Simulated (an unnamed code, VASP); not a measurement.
Cu: VASP beside the unnamed code

File INCAR:

```
PREC     = Accurate       # precision mode
ENCUT    = 520            # plane-wave cutoff, eV
EDIFF    = 1E-6           # SCF threshold, eV
ISMEAR   = 0              # smearing method
SIGMA    = 0.15           # smearing width, eV
LREAL    = False          # projectors in reciprocal space
LASPH    = True           # aspherical terms in the spheres
NELM     = 100            # most SCF steps
ALGO     = Normal         # electronic algorithm
ISIF     = 2              # what is computed and relaxed
LWAVE    = False          # write WAVECAR
LCHARG   = False          # write CHGCAR
GGA      = CA             # functional
NBANDS   = 12             # bands
```

KPOINTS

```
regular mesh
0
Gamma
  22 22 22
```

Contents of POSCAR:

```
Cu
1.0
   -1.4095500000      1.4095500000      1.2908000000
    1.4095500000     -1.4095500000      1.2908000000
    1.4095500000      1.4095500000     -1.2908000000
Cu
1
Direct
    0.0000000000      0.0000000000      0.0000000000
```

Input for the unnamed code:

```yaml
crystal:
  lattice:
    - [-1.40955, 1.40955, 1.2908]
    - [1.40955, -1.40955, 1.2908]
    - [1.40955, 1.40955, -1.2908]
  atoms:
    - { symbol: Cu, position: [0.0, 0.0, 0.0] }
basis:
  ecutwfc: 520.0
kpoints:
  mp_grid: { grid: [22, 22, 22] }
hamiltonian:
  xc: lda
  pseudopotentials: { kind: paw, paw: { folder: soft_1 } }
scf:
  occupations: { method: gaussian, width: 0.15 }
output:
  forces: true
  stress: true
  eigenvalues: true
```

Alike in both runs: task single point; functional LDA; k mesh 22 × 22 × 22; occupations gaussian, width 0.15 eV; no spin polarisation.

|  | VASP | unnamed code |
| --- | --- | --- |
| version | VASP 6.6.1 | unnamed code |
| potentials or method | VASP PAW LDA potentials, release 64 (Cu) | scalar-relativistic, plane waves, PAW |
| plane-wave cutoff (eV) | 520 | 520 |
| valence electrons in the cell | 11 | 19 |

```csv
,VASP,unnamed code,unnamed code less VASP
gap on the k mesh at the Fermi level (eV),none,none,-
pressure (GPa),14.9,13.9,-0.97
"traceless stress, the component that is largest in VASP (GPa)",0.99,0.94,-0.052
```

The unnamed code warns that its potentials were made for another functional, while VASP's fit it. LDA's correlation is that of Perdew and Zunger in VASP and of Perdew and Wang (1992) in the unnamed code. A gap of «none» marks a metal or a gap that the smearing closes. VASP's potentials hold 11 valence electrons a cell and the unnamed code's 19, so a difference there can come from the potentials and not from the codes.

How long it took:

- unnamed code: 3.1 s of wall time on 1 thread of an AMD EPYC 9R45 (Zen 5), started by `dft run input.yaml --threads 1 --pin off --max-ram 2048MiB --backend cpu --events-out ev --progress --plain --runs-dir out`.

Each run was timed once on a host shared with other jobs, which can slow it. A run may also have computed things that aren't shown. The unnamed code was a development build. These times show the scale of the cost.
